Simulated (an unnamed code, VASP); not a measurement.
This is a calculation of CuO for the unnamed code.

input.yaml

```yaml
crystal:
  lattice:
    - [2.3726673498, -1.7338196878, 0.0]
    - [2.3726673498, 1.7338196878, 0.0]
    - [-0.861213281, 0.0, 5.1244279405]
  atoms:
    - { symbol: Cu, position: [0.5, 0.0, 0.5] }
    - { symbol: Cu, position: [0.0, 0.5, 0.0] }
    - { symbol: O, position: [0.4184, 0.5816, 0.75] }
    - { symbol: O, position: [0.5816, 0.4184, 0.25] }
kpoints:
  mp_grid: { grid: [10, 10, 5] }
scf:
  occupations: { method: fermi_dirac, width: 0.05 }
hamiltonian:
  xc: lda
  pseudopotentials: { kind: all_electron, lapw: { basis_error: 0.002 } }
output:
  forces: true
  stress: true
  eigenvalues: true
```

Potentials or basis: all-electron LAPW, scalar-relativistic.

Command:

```console
$ dft run input.yaml --threads 2 --pin off --max-ram 8192MiB --backend cpu --events-out ev --progress --plain --runs-dir out
```

Q: Translate it to VASP 6.6.1. Potentials there: VASP PAW LDA potentials, release 64 (Cu, O).

A: As run (the cutoff follows the program's own potentials):

The input INCAR:

```
PREC = Accurate
ENCUT = 520
EDIFF = 1E-7
ISMEAR = -1
SIGMA = 0.05
LREAL = False
LASPH = True
NELM = 100
ALGO = Normal
ISIF = 2
LWAVE = False
LCHARG = False
GGA = CA
NBANDS = 25
```

Contents of KPOINTS:

```
regular mesh
0
Gamma
  10 10 5
```

The input POSCAR:

```
CuO
1.0
    2.3726673498     -1.7338196878      0.0000000000
    2.3726673498      1.7338196878      0.0000000000
   -0.8612132810      0.0000000000      5.1244279405
Cu O
2 2
Direct
    0.5000000000      0.0000000000      0.5000000000
    0.0000000000      0.5000000000      0.0000000000
    0.4184000000      0.5816000000      0.7500000000
    0.5816000000      0.4184000000      0.2500000000
```

Potentials or basis: VASP PAW LDA potentials, release 64 (Cu, O).

Run with:

```bash
$ cat potpaw_LDA.64/Cu/POTCAR potpaw_LDA.64/O/POTCAR > POTCAR
$ mpirun -np 1 vasp_std > vasp.out
```

Both were run:

|  | VASP | unnamed code | unnamed code less VASP |
| --- | --- | --- | --- |
| gap on the k mesh at the Fermi level (eV) | none | none | - |
| pressure (GPa) | -14.7 | -15.2 | -0.56 |
| traceless stress, the component that is largest in VASP (GPa) | 4.89 | 5.17 | +0.286 |
| rms of the force components (eV/Å) | 0.219 | 0.234 | +0.0146 |

LDA's correlation is that of Perdew and Zunger in VASP and of Perdew and Wang (1992) in the unnamed code. Atom by atom the forces differ by 0.015 eV/Å (rms over components). A gap of «none» marks a metal or a gap that the smearing closes. The unnamed code ran all-electron here, and VASP with PAW potentials.

Time and hardware:

|  | unnamed code | VASP |
| --- | --- | --- |
| wall time | 43 s | not given |
| run on | 2 threads | 1 core |
| processor | Arm Neoverse V2 | Intel Xeon Platinum 8488C (Sapphire Rapids) |
| launch command | `dft run input.yaml --threads 2 --pin off --max-ram 6144MiB --backend cpu --events-out ev --progress --plain --runs-dir out` | `mpirun -np 1 vasp_std > vasp.out` |

Each run was timed once on a shared host, so it is rough. A run may also have computed things that aren't shown. The unnamed code was a development build. These times show the scale of the cost.
